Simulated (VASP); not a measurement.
Wanted: the native input for a VASP 6.6.1 run.

- Task: relaxation of the atoms
- Functional: PBE
- Potentials or basis: VASP PAW PBE potentials, release 64 (Sr_sv, O)
- Cutoff: 520 eV
- k mesh: 6 × 6 × 6
- Occupations: gaussian, width 0.02 eV
- Spin: no spin polarisation
- Dipole correction: no
- Further INCAR settings: ALGO = Normal; EDIFF = 1e-07; IBRION = 2; EDIFFG = -0.002; NSW = 60

The structure of SrO lies in POSCAR:

```
SrO
1.0
   -0.0279697425      2.5956125133      2.5956125133
    2.5956125133     -0.0279697425      2.5956125133
    2.5956125133      2.5956125133     -0.0279697425
Sr O
1 1
Direct
    0.0000000000      0.0000000000      0.0000000000
    0.5000000000      0.5000000000      0.5000000000
```

This cell differs from its parent crystal: strained cell.

One way to write it, as run:

INCAR

```
SYSTEM = SrO
PREC     = Accurate       ! precision mode
ENCUT    = 520            ! plane-wave cutoff, eV
EDIFF    = 1E-7           ! SCF threshold, eV
ISMEAR   = 0              ! smearing method
SIGMA    = 0.02           ! smearing width, eV
LREAL    = .FALSE.        ! projectors in reciprocal space
LASPH    = .TRUE.         ! aspherical terms in the spheres
NELM     = 120            ! most SCF steps
ALGO     = Normal         ! electronic algorithm
ISIF     = 2              ! what is computed and relaxed
LWAVE    = .FALSE.        ! write WAVECAR
LCHARG   = .FALSE.        ! write CHGCAR
GGA      = PE             ! functional
IBRION   = 2              ! ionic algorithm
NSW      = 60             ! ionic steps
EDIFFG   = -0.002         ! ionic threshold
GGA_COMPAT= .FALSE.      
NELMIN   = 4
```

KPOINTS

```
Automatic mesh
0
G
  6 6 6
  0 0 0
```

Potentials or basis: VASP PAW PBE potentials, release 64 (Sr_sv, O).

Run with:

```bash
$ cat potpaw_PBE.64/Sr_sv/POTCAR potpaw_PBE.64/O/POTCAR > POTCAR
$ mpirun -np 1 vasp_std > vasp.out
```

Results of the run:

```
Pressure after relaxing : -0.7 GPa
Band gap on the k mesh  : 3.26 eV (least direct gap 3.39 eV)
```

Caveat: the cell differs from its parent crystal (strained cell).

Run time: 21 s on 1 thread of Intel Xeon 8481C (shared host), peak memory 0.16 GiB.
